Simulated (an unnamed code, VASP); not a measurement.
## AlAs: VASP beside the unnamed code

Contents of INCAR:

```
  PREC = Accurate
  ENCUT = 500
  EDIFF = 1E-6
  ISMEAR = 0
  SIGMA = 0.014
  LREAL = F
  LASPH = T
  NELM = 120
  ALGO = Normal
  ISIF = 2
  LWAVE = F
  LCHARG = F
  GGA = PE
  NBANDS = 11
  GGA_COMPAT = F
```

Contents of KPOINTS:

```
regular mesh
0
Gamma
  8 8 8
```

Contents of POSCAR:

```
AlAs
1.0
    0.0000000000      2.8304000000      2.8304000000
    2.8304000000      0.0000000000      2.8304000000
    2.8304000000      2.8304000000      0.0000000000
As Al
1 1
Direct
    0.7500000000      0.7500000000      0.7500000000
    0.0000000000      0.0000000000      0.0000000000
```

Contents of input.yaml:

```yaml
crystal:
  lattice:
    - [0.0, 2.8304, 2.8304]
    - [2.8304, 0.0, 2.8304]
    - [2.8304, 2.8304, 0.0]
  atoms:
    - { symbol: As, position: [0.75, 0.75, 0.75] }
    - { symbol: Al, position: [0.0, 0.0, 0.0] }
kpoints:
  mp_grid: { grid: [8, 8, 8] }
scf:
  occupations: { method: gaussian, width: 0.014 }
hamiltonian:
  xc: pbe
  pseudopotentials: { kind: all_electron, lapw: { basis_error: 0.001 } }
output:
  forces: true
  stress: true
  eigenvalues: true
```

Alike in both runs: task single point; functional PBE; k mesh 8 × 8 × 8; occupations gaussian, width 0.014 eV; no spin polarisation.

```csv
,VASP,unnamed code
version,VASP 6.6.1,unnamed code
potentials or method,"VASP PAW PBE potentials, release 64 (As, Al), cutoff 500 eV","all-electron LAPW, scalar-relativistic"
```

```csv
,VASP,unnamed code,unnamed code less VASP
gap on the k mesh at the Fermi level (eV),1.43,1.44,+0.008
least direct gap on the mesh (eV),2.06,2.05,-0.008
pressure (GPa),2.8,2.6,-0.20
```

The unnamed code ran all-electron here, and VASP with PAW potentials.

How long it took:

|  | VASP | unnamed code |
| --- | --- | --- |
| wall time | not given | 8 s |
| run on | 1 core | 1 thread |
| processor | Intel Xeon Platinum 8488C (Sapphire Rapids) | Arm Neoverse V2 |
| launch command | `mpirun -np 1 vasp_std > vasp.out` | `dft run input.yaml --threads 1 --pin off --max-ram 3072MiB --backend cpu --events-out ev --progress --plain --runs-dir out` |

Each time is that of a single run on a shared host, so it is rough. A time includes anything else that the run computed. The unnamed code was a development build. These times show the scale of the cost.
